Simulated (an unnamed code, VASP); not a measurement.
## Hf3Ta2F: VASP beside the unnamed code

Contents of INCAR:

```
SYSTEM = Hf3Ta2F
  ALGO = Normal
  EDIFF = 1E-6
  EDIFFG = -0.04
  ENCUT = 600
  GGA = PE
  IBRION = 2
  ISIF = 3
  ISMEAR = 0
  LASPH = .TRUE.
  LCHARG = .FALSE.
  LREAL = .FALSE.
  LWAVE = .FALSE.
  NELM = 60
  NSW = 90
  PREC = Accurate
  SIGMA = 0.1
```

File KPOINTS:

```
k-points
0
G
  6 6 6
  0 0 0
```

POSCAR

```
Hf3Ta2F
1.0
    2.6867844800      1.5512157400      4.1109169500
   -2.6867844800      1.5512157400      4.1109169500
    0.0000000000     -3.1024314800      4.1109169500
Hf Ta F
3 2 1
Direct
    0.0000000000      0.5000000000      0.0000000000
    0.5000000000      0.0000000000      0.0000000000
    0.0000000000      0.0000000000      0.5000000000
    0.6272294500      0.6272294500      0.6272294500
    0.3727705500      0.3727705500      0.3727705500
    0.0000000000      0.0000000000      0.0000000000
```

Input for the unnamed code:

```yaml
crystal:
  lattice:
    - [2.68678448, 1.55121574, 4.11091695]
    - [-2.68678448, 1.55121574, 4.11091695]
    - [0.0, -3.10243148, 4.11091695]
  atoms:
    - { symbol: Hf, position: [0.0, 0.5, 0.0] }
    - { symbol: Hf, position: [0.5, 0.0, 0.0] }
    - { symbol: Hf, position: [0.0, 0.0, 0.5] }
    - { symbol: Ta, position: [0.62722945, 0.62722945, 0.62722945] }
    - { symbol: Ta, position: [0.37277055, 0.37277055, 0.37277055] }
    - { symbol: F, position: [0.0, 0.0, 0.0] }
basis:
  ecutwfc: 420
kpoints:
  mp_grid: { grid: [6, 6, 6] }
hamiltonian:
  xc: pbe
scf:
  occupations: { method: gaussian, width: 0.1 }
  lower_state_search: "off"
output:
  forces: true
  stress: true
  eigenvalues: true
relax:
  adjacent_minimum: "off"
  f_tol: 0.04
  max_steps: 70
  cell: { stress_tol: 0.4 }
```

Change from the starting cell: species swapped into the Tb2FeCo3 type (R-3m, No. 166).

Alike in both runs: task relaxation of cell and atoms; functional PBE; k mesh 6 × 6 × 6; occupations gaussian, width 0.1 eV; no spin polarisation.

```csv
,VASP,unnamed code
version,VASP 6.6.1,unnamed code
potentials or method,"VASP PAW PBE potentials, release 64 (Hf_pv, Ta_pv, F)","scalar-relativistic, plane waves, PAW"
plane-wave cutoff (eV),600,420
valence electrons in the cell,59,111
```

|  | VASP | unnamed code | unnamed code less VASP |
| --- | --- | --- | --- |
| gap on the k mesh at the Fermi level, each at its own relaxed structure (eV) | none | none | - |
| relaxed volume (Å³/atom) | 18.81 | 18.91 | +0.101 |
| relaxed length of the cell vector where the two differ most in proportion (Å) | 4.929 | 4.938 | +0.0089 |

A gap of «none» marks a metal or a gap that the smearing closes. VASP's potentials hold 59 valence electrons a cell and the unnamed code's 111, so a difference there can come from the potentials and not from the codes.

Neither program's run includes spin-orbit coupling.

Cost of the runs:

|  | VASP | unnamed code |
| --- | --- | --- |
| wall time | not given | 216 s |
| run on | 1 core | 1 thread |
| processor | Intel Xeon Platinum 8259CL (Skylake/Cascade Lake) | Arm Neoverse V1 |
| launch command | `mpirun -np 1 vasp_std > vasp.out` | `dft run input.yaml --threads 1 --pin off --max-ram 2560MiB --backend cpu --events-out ev --progress --plain --runs-dir out` |

Each run was timed once on a shared host, so it is rough. The unnamed code's time covers its whole relaxation, of 11 steps. The unnamed code was a development build.
